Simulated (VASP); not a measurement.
# TiPt3 in VASP: further runs

TiPt3 is run at these levels: PBE; tasks: single point.

Everything below comes from runs of VASP 6.6.1. Logs are shortened: lines on timing, memory, paths and dates and some standing lists are left out, and cuts for length are marked.

## 1. The cell of the first run

It takes space group Pm-3m (No. 221, cubic). Conventional cell: a = 3.987 Å, b = 3.987 Å, c = 3.987 Å, α = 90.00°, β = 90.00°, γ = 90.00°. Ti (site symmetry m-3m) has 12 Pt at 2.82 Å within 3.7 Å. Pt (site symmetry 4/mmm) has 4 Ti at 2.82 Å and 8 Pt at 2.82 Å within 3.7 Å.

## 2. Single point, PBE (15.85 Å³/atom)

Input file INCAR:

```
  PREC = Accurate
  ENCUT = 570
  EDIFF = 1E-6
  ISMEAR = 0
  SIGMA = 0.1
  LREAL = F
  LASPH = T
  NELM = 120
  ALGO = Normal
  ISIF = 2
  LWAVE = F
  LCHARG = F
  GGA = PE
  NBANDS = 41
  GGA_COMPAT = F
```

Input file KPOINTS:

```
regular mesh
0
Gamma
  10 10 10
```

Input file POSCAR:

```
TiPt3
1.0
    3.9872777617      0.0000000000      0.0000000000
    0.0000000000      3.9872777617      0.0000000000
    0.0000000000      0.0000000000      3.9872777617
Ti Pt
1 3
Direct
    0.0000000000      0.0000000000      0.0000000000
    0.0000000000      0.5000000000      0.5000000000
    0.5000000000      0.0000000000      0.5000000000
    0.5000000000      0.5000000000      0.0000000000
```

Potentials or basis: VASP PAW PBE potentials, release 64 (Ti_sv, Pt_sv_GW).

Started as:

```console
> cat potpaw_PBE.64/Ti_sv/POTCAR potpaw_PBE.64/Pt_sv_GW/POTCAR > POTCAR
> mpirun -np 1 vasp_std > vasp.out
```

OUTCAR:

```text
PREC = Accurate
   ENCUT = 570
   EDIFF = 1E-6
   ISMEAR = 0
   LREAL = F
   LASPH = T
   NELM = 120
   ISIF = 2
   GGA = PE

 ion  position               nearest neighbor table
   1  0.000  0.000  0.000-   2 2.82   3 2.82   4 2.82   2 2.82   3 2.82   2 2.82   4 2.82   2 2.82
                             3 2.82   4 2.82   3 2.82   4 2.82
   2  0.000  0.500  0.500-   1 2.82   3 2.82   4 2.82   1 2.82   4 2.82   1 2.82   3 2.82   1 2.82
                             3 2.82   4 2.82   4 2.82   3 2.82
   3  0.500  0.000  0.500-   1 2.82   2 2.82   4 2.82   1 2.82   4 2.82   2 2.82   4 2.82   4 2.82
                             1 2.82   2 2.82   1 2.82   2 2.82
   4  0.500  0.500  0.000-   1 2.82   2 2.82   3 2.82   2 2.82   3 2.82   1 2.82   3 2.82   3 2.82
                             1 2.82   2 2.82   2 2.82   1 2.82

  LATTYP: Found a simple cubic cell.
 ALAT       =     3.9872777617

  Lattice vectors:

 A1 = (   3.9872777617,   0.0000000000,   0.0000000000)
 A2 = (   0.0000000000,   3.9872777617,   0.0000000000)
 A3 = (   0.0000000000,   0.0000000000,   3.9872777617)

Analysis of symmetry for initial positions (statically):
=====================================================================
 Subroutine PRICEL returns:
 Original cell was already a primitive cell.

 Routine SETGRP: Setting up the symmetry group for a
 simple cubic supercell.

 Subroutine GETGRP returns: Found 48 space group operations
 (whereof 48 operations were pure point group operations)
 out of a pool of 48 trial point group operations.

The static configuration has the point symmetry O_h .

Analysis of symmetry for dynamics (positions and initial velocities):
=====================================================================
 Subroutine PRICEL returns:
 Original cell was already a primitive cell.

 Routine SETGRP: Setting up the symmetry group for a
 simple cubic supercell.

 Subroutine GETGRP returns: Found 48 space group operations
 (whereof 48 operations were pure point group operations)
 out of a pool of 48 trial point group operations.

The dynamic configuration has the point symmetry O_h .

 Subroutine INISYM returns: Found 48 space group operations
 (whereof 48 operations are pure point group operations),
 and found     1 'primitive' translations

----------------------------------------------------------------------------------------

                                     Primitive cell

  volume of cell :      63.3913

  direct lattice vectors                    reciprocal lattice vectors
     3.987277762  0.000000000  0.000000000     0.250797677  0.000000000  0.000000000
[... 93 lines left out ...]
   NSW    =      0    number of steps for IOM
   IBRION =     -1    ionic relax: 0-MD 1-quasi-New 2-CG
   NFREE  =      0    steps in history (QN), initial steepest desc. (CG)
   ISIF   =      2    stress and relaxation
   ISYM   =      2    0-nonsym 1-usesym 2-fastsym
   POTIM  = 0.5000    time-step for ionic-motion
   TEBEG  =    0.0;   TEEND  =   0.0 temperature during run
   PSTRESS=    0.0 pullay stress
   NELECT =      66.0000    total number of electrons
   NUPDOWN=      -1.0000    fix difference up-down
   EMIN   =  10.00;   EMAX   =-10.00  energy-range for DOS
   EFERMI =   0.00;   METHOD = LEGACY
   ISMEAR =     0;   SIGMA  =   0.10  broadening in eV -4-tet -1-fermi 0-gaus
   EFERMI_NEDOS =   21; number of points for ismear=-14 and -15
   IALGO  =     38    algorithm
   IMIX   =      4    mixing-type and parameters
     AMIX     =   0.40;   BMIX     =  1.00
     AMIX_MAG =   1.60;   BMIX_MAG =  1.00
  volume/ion in A,a.u.               =      15.85       106.95
  Fermi-wavevector in a.u.,A,eV,Ry     =   1.659254  3.135536 37.458543  2.753125
  Thomas-Fermi vector in A             =   2.746695
   LORBIT       =      0    0 simple, 1 ext, 2 COOP (PROOUT), +10 PAW based schemes
   GGA     = PE    functional components
   LHFCALC =     F    Hartree Fock is set to
   AEXX    =    0.0000 exact exchange contribution
   IVDW    =     0    specifies the selected vdW correction
   LEPSILON=     F    determine dielectric tensor
   LRPA    =     F    only Hartree local field effects (RPA)
 non-spin polarized calculation
 Gauss-broadening in eV      SIGMA  =   0.10
  energy-cutoff  :      570.00
  volume of cell :       63.39
 maximum number of plane-waves:      1988
 NGX is ok and might be reduce to    32

 number of electron      65.9999990 magnetization

 Free energy of the ion-electron system (eV)
  ---------------------------------------------------
  ext. energy  EPLUGINS =         0.00000000
  ---------------------------------------------------
  free energy    TOTEN  =       -29.42630030 eV

  energy without entropy =      -29.42044131  energy(sigma->0) =      -29.42337081

 E-fermi :  10.3007     XC(G=0): -13.3152

 val. band max:       10.2975127962   @ k =   0.5000   0.1000   0.0000
 cond. band min:      10.3599601304   @ k =   0.4000   0.1000   0.1000
 fundamental gap:      0.0624473343
 Fermi energy:        10.3007376218

 k-point     1 :       0.0000    0.0000    0.0000
  band No.  band energies     occupation
      1     -88.6504      2.00000
      2     -88.6223      2.00000
      3     -88.6223      2.00000
      4     -47.9778      2.00000
      5     -42.9064      2.00000
      6     -42.9064      2.00000
[... 1045 lines left out ...]
     40      15.0966      0.00000
     41      17.2534      0.00000

 [... further k-points ...]

------------------------ aborting loop because EDIFF is reached ----------------------------------------

  FORCE on cell =-STRESS in cart. coord.  units (eV):
  Direction    XX          YY          ZZ          XY          YZ          ZX
  --------------------------------------------------------------------------------------
  -------------------------------------------------------------------------------------
  Total       -3.0218373     -3.0218373     -3.0218373     -0.0000000      0.0000000      0.0000000
  in kB      -76.3751704    -76.3751704    -76.3751704     -0.0000000      0.0000000      0.0000000
  external PRESSURE =     -76.3751704 kB  Pullay stress =       0.0000000 kB

 VOLUME and BASIS-vectors are now :
 -----------------------------------------------------------------------------
  energy-cutoff  :      570.00
  volume of cell :       63.39
      direct lattice vectors                 reciprocal lattice vectors
     3.987277762  0.000000000  0.000000000     0.250797677  0.000000000  0.000000000
     0.000000000  3.987277762  0.000000000     0.000000000  0.250797677  0.000000000
     0.000000000  0.000000000  3.987277762     0.000000000  0.000000000  0.250797677

 POSITION                                       TOTAL-FORCE (eV/Angst)
 -----------------------------------------------------------------------------------
      0.00000      0.00000      0.00000         0.000000      0.000000      0.000000
      0.00000      1.99364      1.99364         0.000000      0.000000      0.000000
      1.99364      0.00000      1.99364         0.000000      0.000000      0.000000
      1.99364      1.99364      0.00000         0.000000      0.000000      0.000000
 -----------------------------------------------------------------------------------
    total drift:                                0.000000     -0.000000     -0.000000

  FREE ENERGIE OF THE ION-ELECTRON SYSTEM (eV)
  ---------------------------------------------------
  free  energy   TOTEN  =       -29.4263003040 eV

  energy  without entropy=      -29.4204413136  energy(sigma->0) =      -29.42337081
```

OSZICAR:

```text
N       E                     dE             d eps       ncg     rms          rms(c)
DAV:   1     0.115862789812E+04    0.11586E+04   -0.44006E+04  4696   0.203E+03
DAV:   2     0.703703984445E+02   -0.10883E+04   -0.10530E+04  4877   0.700E+02
DAV:   3    -0.284262454413E+02   -0.98797E+02   -0.90658E+02  5583   0.206E+02
DAV:   4    -0.341263539880E+02   -0.57001E+01   -0.56172E+01  5867   0.475E+01
DAV:   5    -0.342774376421E+02   -0.15108E+00   -0.15076E+00  5691   0.696E+00    0.116E+02
DAV:   6    -0.298826706640E+02    0.43948E+01   -0.14554E+01  4932   0.227E+01    0.615E+01
DAV:   7    -0.381943726583E+02   -0.83117E+01   -0.39502E+01  6617   0.255E+01    0.355E+01
DAV:   8    -0.298222674081E+02    0.83721E+01   -0.26370E+01  6149   0.413E+01    0.134E+01
DAV:   9    -0.296015307396E+02    0.22074E+00   -0.11764E+00  4934   0.600E+00    0.468E+00
DAV:  10    -0.294944607861E+02    0.10707E+00   -0.81026E-02  6244   0.173E+00    0.248E+00
DAV:  11    -0.294303100984E+02    0.64151E-01   -0.64125E-02  6310   0.188E+00    0.735E-01
DAV:  12    -0.294259676685E+02    0.43424E-02   -0.98867E-03  6638   0.618E-01    0.435E-01
DAV:  13    -0.294264564402E+02   -0.48877E-03   -0.12341E-03  4887   0.215E-01    0.173E-01
DAV:  14    -0.294263229345E+02    0.13351E-03   -0.82663E-04  6762   0.186E-01    0.571E-02
DAV:  15    -0.294263094733E+02    0.13461E-04   -0.13409E-04  6255   0.812E-02    0.373E-02
DAV:  16    -0.294263023917E+02    0.70815E-05   -0.81785E-06  4922   0.190E-02    0.159E-02
DAV:  17    -0.294263002200E+02    0.21717E-05   -0.38869E-06  4827   0.146E-02    0.206E-03
DAV:  18    -0.294263003040E+02   -0.83983E-07   -0.37161E-07  2660   0.312E-03
   1 F= -.29426300E+02 E0= -.29423371E+02  d E =-.585899E-02
```

Wall time 2.2 min (1 thread of Intel Xeon Platinum 8259CL at 2.50GHz (Skylake/Cascade Lake), shared host); peak memory 0.28 GiB.

Results:

| Property | Result |
| --- | --- |
| Free energy | -29.4263 eV |
| Pressure | -7.6 GPa |
| Band gap on the k mesh | zero (bands 33 and 34 overlap by 1.70 eV) |

Caveat: the cell stands under tension; spin-orbit coupling is left out, which moves the levels of the heavy elements.

## 3. Single point, PBE (uniaxial strain along a: -1.5 %, then relaxed in part)

Input file INCAR:

```
SYSTEM = TiPt3
PREC = Accurate ; ENCUT = 500
EDIFF = 1E-6 ; ISMEAR = 0
SIGMA = 0.1 ; LREAL = .FALSE.
LASPH = .TRUE. ; NELM = 120
ALGO = Normal ; ISIF = 2
LWAVE = .FALSE. ; LCHARG = .FALSE.
GGA = PE ; NBANDS = 29
GGA_COMPAT = .FALSE.
```

Input file KPOINTS:

```
regular mesh
0
G
  14 14 14
  0 0 0
```

Input file POSCAR:

```
TiPt3
1.0
    3.8889615214      0.0000000000      0.0000000000
    0.0000000000      3.9692612333      0.0000000000
    0.0000000000      0.0000000000      3.9692612333
Ti Pt
1 3
Direct
    0.0000000000      0.0000000000      0.0000000000
    0.0000000000      0.5000000000      0.5000000000
    0.5000000000      0.0000000000      0.5000000000
    0.5000000000      0.5000000000      0.0000000000
```

Potentials or basis: VASP PAW PBE potentials, release 64 (Ti_sv, Pt).

Started as:

```console
> cat potpaw_PBE.64/Ti_sv/POTCAR potpaw_PBE.64/Pt/POTCAR > POTCAR
> mpirun -np 1 vasp_std > vasp.out
```

Wall time 8.3 min (1 thread of Oxide Virtual Turin-like, shared host); peak memory 0.47 GiB.

The run converged. Its results:

```yaml
Free_energy: -29.5474 eV
Pressure: 0.8 GPa
Band_gap_on_the_k_mesh: zero (bands 21 and 22 overlap by 1.78 eV)
```

Stress tensor (GPa, compression positive):
```
 2.96  0.00  0.00
 0.00 -0.34  0.00
 0.00  0.00 -0.34
```

Levels at points of the mesh, in eV from the Fermi level:
```csv
k point,band 18,band 19,band 20,band 21,band 22,band 23,band 24,band 25
"(0.00, 0.00, 0.00)",-0.10,0.07,0.07,1.29,1.33,1.47,1.47,1.84
"(0.50, 0.00, 0.00)",-2.63,-2.47,-1.42,-0.25,-0.25,-0.10,0.52,0.66
"(0.00, 0.50, 0.00)",-2.51,-2.50,-1.29,-0.17,-0.16,0.07,0.42,0.75
"(0.50, 0.50, 0.00)",-2.93,-2.32,-2.18,-2.13,0.20,0.23,0.38,1.48
"(0.00, 0.50, 0.50)",-3.02,-2.33,-2.27,-2.22,0.18,0.18,0.32,1.27
"(0.50, 0.50, 0.50)",-0.62,-0.62,-0.62,-0.49,-0.49,-0.39,1.12,1.12
```

Caveat: the cell differs from its parent crystal (uniaxial strain along a: -1.5 %, then relaxed in part); spin-orbit coupling is left out, which moves the levels of the heavy elements.

## 4. Single point, PBE (uniaxial strain along a: +1.5 %, then relaxed in part)

Input file INCAR:

```
SYSTEM = TiPt3
ALGO     = Normal         ! electronic algorithm
EDIFF    = 1E-6           ! SCF threshold, eV
ENCUT    = 500            ! plane-wave cutoff, eV
GGA      = PE             ! functional
GGA_COMPAT= .False.      
ISIF     = 2              ! what is computed and relaxed
ISMEAR   = 0              ! smearing method
LASPH    = .True.         ! aspherical terms in the spheres
LCHARG   = .False.        ! write CHGCAR
LREAL    = .False.        ! projectors in reciprocal space
LWAVE    = .False.        ! write WAVECAR
NBANDS   = 29             ! bands
NELM     = 120            ! most SCF steps
PREC     = Accurate       ! precision mode
SIGMA    = 0.1            ! smearing width, eV
```

Input file KPOINTS:

```
k-points
0
Gamma
  14 14 14
  0 0 0
```

Input file POSCAR:

```
TiPt3
1.0
    4.0074070500      0.0000000000      0.0000000000
    0.0000000000      3.9285092819      0.0000000000
    0.0000000000      0.0000000000      3.9285092819
Ti Pt
1 3
Direct
    0.0000000000      0.0000000000      0.0000000000
    0.0000000000      0.5000000000      0.5000000000
    0.5000000000      0.0000000000      0.5000000000
    0.5000000000      0.5000000000      0.0000000000
```

Started as:

```console
> cat potpaw_PBE.64/Ti_sv/POTCAR potpaw_PBE.64/Pt/POTCAR > POTCAR
> mpirun -np 1 vasp_std > vasp.out
```

It took 8.9 min on 1 thread of Oxide Virtual Turin-like, shared host; peak memory 0.47 GiB.

Results (log left out):

* Free energy: -29.5468 eV
* Pressure: -1.4 GPa
* Band gap on the k mesh: zero (bands 21 and 22 overlap by 1.70 eV)

Stress tensor (GPa, compression positive):
```
-3.64  0.00  0.00
 0.00 -0.33  0.00
 0.00  0.00 -0.33
```

Levels at points of the mesh, in eV from the Fermi level:
```tsv
k point	band 19	band 20	band 21	band 22	band 23	band 24
(0.00, 0.00, 0.00)	-0.05	0.12	1.27	1.32	1.36	1.74
(0.50, 0.00, 0.00)	-2.46	-1.23	-0.13	-0.13	0.13	0.39
(0.00, 0.50, 0.00)	-2.45	-1.37	-0.22	-0.20	-0.05	0.48
(0.50, 0.50, 0.00)	-2.29	-2.22	-2.16	0.18	0.21	0.35
(0.00, 0.50, 0.50)	-2.28	-2.12	-2.06	0.23	0.23	0.40
(0.50, 0.50, 0.50)	-0.60	-0.60	-0.51	-0.43	-0.43	1.08
```

Caveat: the cell differs from its parent crystal (uniaxial strain along a: +1.5 %, then relaxed in part); spin-orbit coupling is left out, which moves the levels of the heavy elements.

(Part 1 of 2 ends here.)

The gap in the log of VASP goes by the Fermi energy; the results here count the filled bands.